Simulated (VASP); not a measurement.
# ZnSe in VASP: further runs

Runs on ZnSe. Level: PBE+D3(BJ). Tasks: single point.

Program: VASP 6.6.1. These are calculated values, not measurements. Logs are shortened: lines on timing, memory, paths and dates and some standing lists are left out, and cuts for length are marked.

## (1) The cell of the first run

The cell holds a slab with vacuum, 2 atoms: a = 4.138 Å, b = 4.138 Å, c = 28.000 Å, α = 90.00°, β = 90.00°, γ = 120.00°.

## (2) Single point, PBE+D3(BJ)

The input, INCAR:

```
PREC = Accurate
ENCUT = 400
EDIFF = 1E-6
ISMEAR = 0
SIGMA = 0.02
LREAL = False
LASPH = True
NELM = 120
ALGO = Normal
ISIF = 2
LWAVE = False
LCHARG = False
LDIPOL = True
IDIPOL = 3
DIPOL = 0.5 0.5 0.500
GGA = PE
IVDW = 12
NBANDS = 16
GGA_COMPAT = False
NELMDL = -8
```

The input, KPOINTS:

```
regular mesh
0
Gamma
  9 9 1
```

The input, POSCAR:

```
ZnSe
1.0
    4.1380000000      0.0000000000      0.0000000000
   -2.0690000000      3.5836131208      0.0000000000
    0.0000000000      0.0000000000     28.0000000000
Zn Se
1 1
Direct
    0.3333333333      0.6666666667      0.5127500000
    0.6666666667      0.3333333333      0.4872500000
```

Potentials or basis: VASP PAW PBE potentials, release 64 (Zn, Se).

On the command line:

```
> cat potpaw_PBE.64/Zn/POTCAR potpaw_PBE.64/Se/POTCAR > POTCAR
> mpirun -np 1 vasp_std > vasp.out
```

OUTCAR:

```text
PREC = Accurate
   ENCUT = 400
   EDIFF = 1E-6
   ISMEAR = 0
   LREAL = False
   LASPH = True
   NELM = 120
   ISIF = 2
   GGA = PE
   IVDW = 12
   NELMDL = -8
 IVDW          = 12

 ion  position               nearest neighbor table
   1  0.333  0.667  0.513-   2 2.49   2 2.49   2 2.49
   2  0.667  0.333  0.487-   1 2.49   1 2.49   1 2.49

  LATTYP: Found a hexagonal cell.
 ALAT       =     4.1380000000
 C/A-ratio  =     6.7665538908

  Lattice vectors:

 A1 = (   4.1380000000,   0.0000000000,   0.0000000000)
 A2 = (  -2.0690000000,   3.5836131208,   0.0000000000)
 A3 = (   0.0000000000,   0.0000000000,  28.0000000000)

Analysis of symmetry for initial positions (statically):
=====================================================================
 Subroutine PRICEL returns:
 Original cell was already a primitive cell.

 Routine SETGRP: Setting up the symmetry group for a
 hexagonal supercell.

 Subroutine GETGRP returns: Found  6 space group operations
 (whereof  6 operations were pure point group operations)
 out of a pool of 24 trial point group operations.

The static configuration has the point symmetry C_3v.

Analysis of symmetry for dynamics (positions and initial velocities):
=====================================================================
 Subroutine PRICEL returns:
 Original cell was already a primitive cell.

 Routine SETGRP: Setting up the symmetry group for a
 hexagonal supercell.

 Subroutine GETGRP returns: Found  6 space group operations
 (whereof  6 operations were pure point group operations)
 out of a pool of 24 trial point group operations.

The dynamic configuration has the point symmetry C_3v.

 Subroutine INISYM returns: Found  6 space group operations
 (whereof  6 operations are pure point group operations),
 and found     1 'primitive' translations

----------------------------------------------------------------------------------------

                                     Primitive cell

  volume of cell :     415.2118

  direct lattice vectors                    reciprocal lattice vectors
     4.138000000  0.000000000  0.000000000     0.241662639  0.139523990  0.000000000
    -2.069000000  3.583613121  0.000000000     0.000000000  0.279047979  0.000000000
     0.000000000  0.000000000 28.000000000     0.000000000  0.000000000  0.035714286

  length of vectors
     4.138000000  4.138000000 28.000000000     0.279047979  0.279047979  0.035714286

  position of ions in fractional coordinates (direct lattice)
     0.333333333  0.666666667  0.512750000
     0.666666667  0.333333333  0.487250000

  ion indices of the primitive-cell ions
   primitive index   ion index
                 1           1
                 2           2

----------------------------------------------------------------------------------------

 KPOINTS: regular mesh

Automatic generation of k-mesh.
 Grid dimensions read from file:
 generate k-points for:    9    9    1

 Generating k-lattice:

  Cartesian coordinates                     Fractional coordinates (reciprocal lattice)
     0.026851404  0.015502666  0.000000000     0.111111111  0.000000000  0.000000000
     0.000000000  0.031005331  0.000000000     0.000000000  0.111111111  0.000000000
     0.000000000  0.000000000  0.035714286     0.000000000  0.000000000  1.000000000

  Length of vectors
     0.031005331  0.031005331  0.035714286

  Shift w.r.t. Gamma in fractional coordinates (k-lattice)
     0.000000000  0.000000000  0.000000000

 Subroutine IBZKPT returns following result:
 ===========================================

 Found     12 irreducible k-points:

 Following reciprocal coordinates:
            Coordinates               Weight
  0.000000  0.000000  0.000000      1.000000
  0.111111  0.000000  0.000000      6.000000
  0.222222 -0.000000  0.000000      6.000000
  0.333333  0.000000  0.000000      6.000000
  0.444444 -0.000000  0.000000      6.000000
  0.111111  0.111111  0.000000      6.000000
  0.222222  0.111111  0.000000     12.000000
  0.333333  0.111111  0.000000     12.000000
  0.444444  0.111111  0.000000      6.000000
  0.222222  0.222222  0.000000      6.000000
  0.333333  0.222222  0.000000     12.000000
  0.333333  0.333333  0.000000      2.000000
   k-points           NKPTS =     12   k-points in BZ     NKDIM =     12   number of bands    NBANDS=     16
   number of dos      NEDOS =    301   number of ions     NIONS =      2
   total plane-waves  NPLWV = 150528
   dimension x,y,z NGX =    28 NGY =   28 NGZ =  192
   dimension x,y,z NGXF=    56 NGYF=   56 NGZF=  384
   ions per type =               1   1
   NGX,Y,Z   is equivalent  to a cutoff of  11.25, 11.25, 11.40 a.u.
   NGXF,Y,Z  is equivalent  to a cutoff of  22.50, 22.50, 22.80 a.u.
 SYSTEM =  unknown system
   PREC   = accura    normal or accurate (medium, high low for compatibility)
   ISTART =      0    job   : 0-new  1-cont  2-samecut
   ICHARG =      2    charge: 1-file 2-atom 10-const
   ISPIN  =      1    spin polarized calculation?
   LNONCOLLINEAR =      F non collinear calculations
   LSORBIT =      F    spin-orbit coupling
   LASPH  =      T    aspherical Exc in radial PAW
   ENCUT  =  400.0 eV  29.40 Ry    5.42 a.u.   6.75  6.75 45.66*2*pi/ulx,y,z
   NELM   =    120;   NELMIN=  2; NELMDL= -8     # of ELM steps
   EDIFF  = 0.1E-05   stopping-criterion for ELM
   LREAL  =      F    real-space projection
   EDIFFG = 0.1E-04   stopping-criterion for IOM
   NSW    =      0    number of steps for IOM
   IBRION =     -1    ionic relax: 0-MD 1-quasi-New 2-CG
   NFREE  =      0    steps in history (QN), initial steepest desc. (CG)
   ISIF   =      2    stress and relaxation
   ISYM   =      2    0-nonsym 1-usesym 2-fastsym
   POTIM  = 0.5000    time-step for ionic-motion
   TEBEG  =    0.0;   TEEND  =   0.0 temperature during run
   PSTRESS=    0.0 pullay stress
   NELECT =      18.0000    total number of electrons
   NUPDOWN=      -1.0000    fix difference up-down
   EMIN   =  10.00;   EMAX   =-10.00  energy-range for DOS
   EFERMI =   0.00;   METHOD = LEGACY
   ISMEAR =     0;   SIGMA  =   0.02  broadening in eV -4-tet -1-fermi 0-gaus
   EFERMI_NEDOS =   21; number of points for ismear=-14 and -15
   IALGO  =     38    algorithm
   IMIX   =      4    mixing-type and parameters
     AMIX     =   0.40;   BMIX     =  1.00
     AMIX_MAG =   1.60;   BMIX_MAG =  1.00
  volume/ion in A,a.u.               =     207.61      1400.99
  Fermi-wavevector in a.u.,A,eV,Ry     =   0.575099  1.086779  4.499972  0.330739
  Thomas-Fermi vector in A             =   1.617056
   LORBIT       =      0    0 simple, 1 ext, 2 COOP (PROOUT), +10 PAW based schemes
   GGA     = PE    functional components
   LHFCALC =     F    Hartree Fock is set to
   AEXX    =    0.0000 exact exchange contribution
   IVDW    =    12    specifies the selected vdW correction
   LEPSILON=     F    determine dielectric tensor
   LRPA    =     F    only Hartree local field effects (RPA)
 non-spin polarized calculation
 Gauss-broadening in eV      SIGMA  =   0.02
  energy-cutoff  :      400.00
  volume of cell :      415.21
 maximum number of plane-waves:      7564
 NGX is ok and might be reduce to    28
   NGX = 13   NGY = 13   NGZ = 91

 dipolmoment           0.000000      0.000000      0.000005 electrons x Angstroem

 number of electron      18.0000017 magnetization

 dipolmoment           0.000000      0.000000     -0.116596 electrons x Angstroem

 Free energy of the ion-electron system (eV)
  ---------------------------------------------------
  ext. energy  EPLUGINS =         0.00000000
  ---------------------------------------------------
  free energy    TOTEN  =        -5.36489062 eV

  energy without entropy =       -5.36489062  energy(sigma->0) =       -5.36489062

 E-fermi :  -4.6684     XC(G=0):  -1.5100

 val. band max:       -4.7605332638   @ k =   0.0000   0.0000   0.0000
 cond. band min:      -3.0248055520   @ k =   0.0000   0.0000   0.0000
 fundamental gap:      1.7357277118
 Fermi energy:        -4.6684312707

 k-point     1 :       0.0000    0.0000    0.0000
  band No.  band energies     occupation
      1     -16.6663      2.00000
      2     -10.8641      2.00000
      3     -10.8641      2.00000
      4     -10.6873      2.00000
      5     -10.6366      2.00000
      6     -10.6366      2.00000
[... 8 lines left out ...]
     15       1.5198      0.00000
     16       1.8178      0.00000

 k-point     2 :       0.1111    0.0000    0.0000
  band No.  band energies     occupation
      1     -16.6160      2.00000
      2     -10.8614      2.00000
      3     -10.8514      2.00000
      4     -10.6778      2.00000
      5     -10.6395      2.00000
      6     -10.6345      2.00000
[... 8 lines left out ...]
     15       1.5590      0.00000
     16       1.6764      0.00000

 k-point     3 :       0.2222   -0.0000    0.0000
  band No.  band energies     occupation
      1     -16.4834      2.00000
      2     -10.8446      2.00000
      3     -10.8206      2.00000
      4     -10.6661      2.00000
      5     -10.6290      2.00000
      6     -10.6261      2.00000
[... 8 lines left out ...]
     15       1.8305      0.00000
     16       2.1323      0.00000

 k-point     4 :       0.3333    0.0000    0.0000
  band No.  band energies     occupation
      1     -16.3222      2.00000
      2     -10.8112      2.00000
      3     -10.7905      2.00000
      4     -10.6677      2.00000
      5     -10.6092      2.00000
      6     -10.5727      2.00000
[... 8 lines left out ...]
     15       2.5103      0.00000
     16       2.8473      0.00000
[... 96 lines left out ...]
 k-point    10 :       0.2222    0.2222    0.0000
  band No.  band energies     occupation
      1     -16.2492      2.00000
      2     -10.7928      2.00000
      3     -10.7737      2.00000
      4     -10.6713      2.00000
      5     -10.6139      2.00000
      6     -10.5178      2.00000
[... 8 lines left out ...]
     15       2.4733      0.00000
     16       2.9568      0.00000

 k-point    11 :       0.3333    0.2222    0.0000
  band No.  band energies     occupation
      1     -16.1626      2.00000
      2     -10.7805      2.00000
      3     -10.7514      2.00000
      4     -10.6712      2.00000
      5     -10.6068      2.00000
      6     -10.4319      2.00000
[... 8 lines left out ...]
     15       3.2654      0.00000
     16       3.4467      0.00000

 k-point    12 :       0.3333    0.3333    0.0000
  band No.  band energies     occupation
      1     -16.1326      2.00000
      2     -10.7795      2.00000
      3     -10.7343      2.00000
      4     -10.6749      2.00000
      5     -10.6093      2.00000
      6     -10.3930      2.00000
[... 8 lines left out ...]
     15       3.5869      0.00000
     16       3.9634      0.00000

------------------------ aborting loop because EDIFF is reached ----------------------------------------

 vacuum level on the upper side and lower side of the slab       (xc-potential included)        -0.703         0.690

 Edisp (eV)   -0.25772

 E8    (eV) :    -0.1153

  FORCE on cell =-STRESS in cart. coord.  units (eV):
  Direction    XX          YY          ZZ          XY          YZ          ZX
  --------------------------------------------------------------------------------------
  -------------------------------------------------------------------------------------
  Total      -2.13988    -2.13988    -0.69799    -0.00000     0.00000     0.00000
  in kB      -8.25717    -8.25717    -2.69334    -0.00000     0.00000     0.00000
  external pressure =       -6.40 kB  Pullay stress =        0.00 kB

 VOLUME and BASIS-vectors are now :
 -----------------------------------------------------------------------------
  energy-cutoff  :      400.00
  volume of cell :      415.21
      direct lattice vectors                 reciprocal lattice vectors
     4.138000000  0.000000000  0.000000000     0.241662639  0.139523990  0.000000000
    -2.069000000  3.583613121  0.000000000     0.000000000  0.279047979  0.000000000
     0.000000000  0.000000000 28.000000000     0.000000000  0.000000000  0.035714286

 POSITION                                       TOTAL-FORCE (eV/Angst)
 -----------------------------------------------------------------------------------
     -0.00000      2.38908     14.35700        -0.000000     -0.000000     -0.883490
      2.06900      1.19454     13.64300         0.000000      0.000000      0.883490
 -----------------------------------------------------------------------------------
    total drift:                               -0.000002      0.000002      0.000450

  FREE ENERGIE OF THE ION-ELECTRON SYSTEM (eV)
  ---------------------------------------------------
  free  energy   TOTEN  =        -5.6226136261 eV

  energy  without entropy=       -5.6226136261  energy(sigma->0) =       -5.62261363

 vacuum level on the upper side and lower side of the slab         0.020         1.444
```

It took 1.7 min on 1 thread of Intel Xeon 8481C, shared host; peak memory 0.41 GiB.

Results:

```yaml
Free_energy: -5.6226 eV
Largest_force: 0.883 eV/Å
Band_gap_on_the_k_mesh: 1.74 eV
Dispersion_energy_per_atom: -0.129 eV
```

Forces in eV/Å, atoms in the order of the input:
```
Zn   0.000  0.000 -0.883
Se   0.000  0.000  0.883
```

## (3) Single point, PBE+D3(BJ)

This run uses another cell than the first one.

The input, INCAR:

```
SYSTEM = ZnSe
PREC = Accurate ; ENCUT = 400
EDIFF = 1E-6 ; ISMEAR = 0
SIGMA = 0.02 ; LREAL = .False.
LASPH = .True. ; NELM = 120
ALGO = Normal ; ISIF = 2
LWAVE = .False. ; LCHARG = .False.
LDIPOL = .True. ; IDIPOL = 3
DIPOL = 0.5 0.5 0.500 ; GGA = PE
IVDW = 12 ; NBANDS = 16
GGA_COMPAT = .False. ; NELMDL = -8
```

The input, KPOINTS:

```
Automatic mesh
0
Gamma
  9 9 1
  0 0 0
```

The input, POSCAR:

```
ZnSe
1.0
    4.0070000000      0.0000000000      0.0000000000
   -2.0035000000      3.4701637930      0.0000000000
    0.0000000000      0.0000000000     28.0000000000
Zn Se
1 1
Direct
    0.3333333333      0.6666666667      0.5127500000
    0.6666666667      0.3333333333      0.4872500000
```

Potentials or basis: VASP PAW PBE potentials, release 64 (Zn, Se).

On the command line:

```
> cat potpaw_PBE.64/Zn/POTCAR potpaw_PBE.64/Se/POTCAR > POTCAR
> mpirun -np 1 vasp_std > vasp.out
```

It took 93 s on 1 thread of Intel Xeon 8481C, shared host; peak memory 0.4 GiB.

The run converged. Its results:

```
Free energy                : -5.7051 eV
Largest force              : 0.691 eV/Å
Band gap on the k mesh     : 1.92 eV
Dispersion energy per atom : -0.139 eV
```

Forces in eV/Å, atoms in the order of the input:
```
Zn   0.000  0.000 -0.691
Se   0.000  0.000  0.691
```

Levels at points of the mesh, in eV from the valence-band top:
| k point | band 7 | band 8 | band 9 | band 10 | band 11 | band 12 |
| --- | --- | --- | --- | --- | --- | --- |
| (0.00, 0.00, 0.00) | -2.28 | 0.00 | 0.00 | 1.92 | 3.80 | 4.73 |

## (4) Single point, PBE+D3(BJ)

The input, INCAR:

```
SYSTEM = ZnSe
PREC = Accurate ; ENCUT = 400
EDIFF = 1E-6 ; ISMEAR = 0
SIGMA = 0.02 ; LREAL = .FALSE.
LASPH = .TRUE. ; NELM = 120
ALGO = Normal ; ISIF = 2
LWAVE = .FALSE. ; LCHARG = .FALSE.
LDIPOL = .TRUE. ; IDIPOL = 3
DIPOL = 0.5 0.5 0.500 ; GGA = PE
IVDW = 12 ; NBANDS = 16
GGA_COMPAT = .FALSE. ; NELMDL = -8
```

The input, KPOINTS:

```
Automatic mesh
0
G
  9 9 1
  0 0 0
```

The input, POSCAR:

```
ZnSe
1.0
    4.1380000000      0.0000000000      0.0000000000
   -2.0690000000      3.5836131208      0.0000000000
    0.0000000000      0.0000000000     28.0000000000
Zn Se
1 1
Direct
    0.3333333333      0.6666666667      0.5153035714
    0.6666666667      0.3333333333      0.4846964286
```

On the command line:

```
> cat potpaw_PBE.64/Zn/POTCAR potpaw_PBE.64/Se/POTCAR > POTCAR
> mpirun -np 1 vasp_std > vasp.out
```

It took 93 s on 1 thread of Intel Xeon 8481C, shared host; peak memory 0.4 GiB.

The run converged. Its results:

```
Free energy                : -5.4657 eV
Largest force              : 1.316 eV/Å
Band gap on the k mesh     : 1.64 eV
Dispersion energy per atom : -0.128 eV
```

Forces on the atoms (eV/Å):
```
Zn   0.000  0.000 -1.316
Se   0.000  0.000  1.316
```

Levels at points of the mesh, in eV from the valence-band top:
| k point | band 7 | band 8 | band 9 | band 10 | band 11 | band 12 |
| --- | --- | --- | --- | --- | --- | --- |
| (0.00, 0.00, 0.00) | -2.22 | 0.00 | 0.00 | 1.64 | 3.60 | 4.61 |

## (5) Single point, PBE+D3(BJ)

This run uses another cell than the first one.

The input, INCAR:

```
SYSTEM = ZnSe
  ALGO = Normal
  DIPOL = 0.5 0.5 0.500
  EDIFF = 1E-6
  ENCUT = 400
  GGA = PE
  GGA_COMPAT = .FALSE.
  IDIPOL = 3
  ISIF = 2
  ISMEAR = 0
  IVDW = 12
  LASPH = .TRUE.
  LCHARG = .TRUE.
  LDIPOL = .TRUE.
  LELF = .TRUE.
  LREAL = .FALSE.
  LVACPOTAV = .TRUE.
  LVHAR = .TRUE.
  LWAVE = .FALSE.
  NBANDS = 16
  NELM = 120
  NELMDL = -8
  PREC = Accurate
  SIGMA = 0.02
```

The input, KPOINTS:

```
k-points
0
G
  9 9 1
  0 0 0
```

The input, POSCAR:

```
ZnSe
1.0
    4.2030000000      0.0000000000      0.0000000000
   -2.1015000000      3.6399047721      0.0000000000
    0.0000000000      0.0000000000     28.0000000000
Zn Se
1 1
Direct
    0.3333333333      0.6666666667      0.5178571429
    0.6666666667      0.3333333333      0.4821428571
```

On the command line:

```
> cat potpaw_PBE.64/Zn/POTCAR potpaw_PBE.64/Se/POTCAR > POTCAR
> mpirun -np 1 vasp_std > vasp.out
```

Run time: 99 s. Hardware: 1 thread of Intel Xeon 8481C, shared host; peak memory 0.4 GiB.

The run converged. Its results:

- Free energy: -5.1566 eV
- Largest force: 1.795 eV/Å
- Band gap on the k mesh: 1.41 eV
- Dispersion energy per atom: -0.123 eV

Forces on the atoms (eV/Å):
```
Zn   0.000  0.000 -1.795
Se   0.000  0.000  1.795
```

Levels at points of the mesh, in eV from the valence-band top:
```csv
k point,band 7,band 8,band 9,band 10,band 11,band 12
"(0.00, 0.00, 0.00)",-2.37,0.00,0.00,1.41,3.38,4.38
```

## (6) Single point, PBE+D3(BJ)

This run uses another cell than the first one.

Changes to INCAR since step 5:

```diff
@@ -12,8 +12,5 @@
   LASPH = .TRUE.
-  LCHARG = .TRUE.
+  LCHARG = .FALSE.
   LDIPOL = .TRUE.
-  LELF = .TRUE.
   LREAL = .FALSE.
-  LVACPOTAV = .TRUE.
-  LVHAR = .TRUE.
   LWAVE = .FALSE.
```

KPOINTS is that of step 5.

The input, POSCAR:

```
ZnSe
1.0
    3.8770000000      0.0000000000      0.0000000000
   -1.9385000000      3.3575804905      0.0000000000
    0.0000000000      0.0000000000     28.0000000000
Zn Se
1 1
Direct
    0.3333333333      0.6666666667      0.5025535714
    0.6666666667      0.3333333333      0.4974464286
```

Potentials or basis: VASP PAW PBE potentials, release 64 (Zn, Se).

On the command line:

```
> cat potpaw_PBE.64/Zn/POTCAR potpaw_PBE.64/Se/POTCAR > POTCAR
> mpirun -np 1 vasp_std > vasp.out
```

Wall time 1.8 min (1 thread of Intel Xeon 8481C, shared host); peak memory 0.39 GiB.

The run converged. Its results:

- Free energy: -5.6020 eV
- Largest force: 0.181 eV/Å
- Band gap on the k mesh: 2.40 eV
- Dispersion energy per atom: -0.152 eV

Forces on the atoms (eV/Å):
```
Zn   0.000  0.000  0.181
Se   0.000  0.000 -0.181
```

Levels at points of the mesh, in eV from the valence-band top:
```
           k point  band 6  band 7  band 8  band 9  band 10  band 11  band 12  band 13
(0.00, 0.00, 0.00)   -6.14   -2.11    0.00    0.00     2.40     4.89     5.38     5.59
```

## (7) The runs side by side

| cell | gap on the mesh (eV) | largest force (eV/Å) |
| --- | --- | --- |
| a = 4.138, b = 4.138, c = 28.000 Å, angles 90.0, 90.0, 120.0°, 2 atoms, atomic positions A | 1.74 | 0.88 |
| a = 4.007, b = 4.007, c = 28.000 Å, angles 90.0, 90.0, 120.0°, 2 atoms, atomic positions A | 1.92 | 0.69 |
| a = 4.138, b = 4.138, c = 28.000 Å, angles 90.0, 90.0, 120.0°, 2 atoms, atomic positions B | 1.64 | 1.32 |
| a = 4.203, b = 4.203, c = 28.000 Å, angles 90.0, 90.0, 120.0°, 2 atoms, atomic positions C | 1.41 | 1.80 |
| a = 3.877, b = 3.877, c = 28.000 Å, angles 90.0, 90.0, 120.0°, 2 atoms, atomic positions D | 2.40 | 0.18 |

Alike in all rows: task single point; level PBE+D3(BJ); potentials or basis VASP PAW PBE potentials, release 64 (Zn, Se); no spin polarisation; k mesh 9 × 9 × 1; cutoff (eV) 400; smearing gaussian 0.02 eV.

Total energies depend on the potentials used, so only differences within one code and one set of settings carry meaning.
